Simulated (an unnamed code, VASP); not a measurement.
## Two plane-wave programs on P

Contents of INCAR:

```
SYSTEM = P
PREC = Accurate
ENCUT = 600
EDIFF = 1E-6
ISMEAR = 0
SIGMA = 0.1
LREAL = .FALSE.
LASPH = .TRUE.
NELM = 60
ALGO = Normal
ISIF = 3
LWAVE = .FALSE.
LCHARG = .FALSE.
GGA = PE
IBRION = 2
NSW = 90
EDIFFG = -0.04
```

The input KPOINTS:

```
regular mesh
0
G
  4 4 4
  0 0 0
```

Contents of POSCAR:

```
P
1.0
    6.1542341100      0.0000000000      0.0000000000
    0.0000000000      4.1321992700      2.8542908000
    0.0000000000     -4.1321992700      2.8542908000
P
8
Direct
    0.2189772600      0.5102386100      0.0168337300
    0.7810227400      0.0168337300      0.5102386100
    0.2189772600      0.0168337300      0.5102386100
    0.7810227400      0.5102386100      0.0168337300
    0.0000000000      0.8382801300      0.1856857600
    0.0000000000      0.1856857600      0.8382801300
    0.5000000000      0.2063646400      0.4541022300
    0.5000000000      0.4541022300      0.2063646400
```

Input for the unnamed code:

```yaml
crystal:
  lattice:
    - [6.15423411, 0.0, 0.0]
    - [0.0, 4.13219927, 2.8542908]
    - [0.0, -4.13219927, 2.8542908]
  atoms:
    - { symbol: P, position: [0.21897726, 0.51023861, 0.01683373] }
    - { symbol: P, position: [0.78102274, 0.01683373, 0.51023861] }
    - { symbol: P, position: [0.21897726, 0.01683373, 0.51023861] }
    - { symbol: P, position: [0.78102274, 0.51023861, 0.01683373] }
    - { symbol: P, position: [0.0, 0.83828013, 0.18568576] }
    - { symbol: P, position: [0.0, 0.18568576, 0.83828013] }
    - { symbol: P, position: [0.5, 0.20636464, 0.45410223] }
    - { symbol: P, position: [0.5, 0.45410223, 0.20636464] }
basis:
  ecutwfc: 420
kpoints:
  mp_grid: { grid: [4, 4, 4] }
hamiltonian:
  xc: pbe
scf:
  occupations: { method: gaussian, width: 0.1 }
  lower_state_search: "off"
output:
  forces: true
  stress: true
  eigenvalues: true
relax:
  adjacent_minimum: "off"
  f_tol: 0.04
  max_steps: 70
  cell: { stress_tol: 0.4 }
```

Alike in both runs: task relaxation of cell and atoms; functional PBE; k mesh 4 × 4 × 4; occupations gaussian, width 0.1 eV; no spin polarisation.

|  | VASP | unnamed code |
| --- | --- | --- |
| version | VASP 6.6.1 | unnamed code |
| potentials or method | VASP PAW PBE potentials, release 64 (P) | scalar-relativistic, plane waves, PAW |
| plane-wave cutoff (eV) | 600 | 420 |
| valence electrons in the cell | 40 | 40 |

|  | VASP | unnamed code | unnamed code less VASP |
| --- | --- | --- | --- |
| gap on the k mesh at the Fermi level, each at its own relaxed structure (eV) | none | none | - |
| relaxed volume (Å³/atom) | 23.54 | 17.37 | -6.170 |
| relaxed length of the cell vector where the two differ most in proportion (Å) | 6.103 | 4.633 | -1.4705 |

A gap of «none» marks a metal or a gap that the smearing closes. One of these differences is far larger than is usual between the two programs; its cause wasn't traced.

Noted on VASP's run: the volume moved by over 15 %.

How long it took:

|  | unnamed code | VASP |
| --- | --- | --- |
| wall time | 159 s | not given |
| run on | 1 thread | 1 core |
| processor | Arm Neoverse V1 | Intel Xeon 8259CL |
| launch command | `dft run input.yaml --threads 1 --pin off --max-ram 2560MiB --backend cpu --events-out ev --progress --plain --runs-dir out` | `mpirun -np 1 vasp_std > vasp.out` |

Each time is that of a single run on a host shared with other jobs, which can slow it. The unnamed code's time covers its whole relaxation, of 16 steps. The unnamed code was a development build. These times show the scale of the cost.
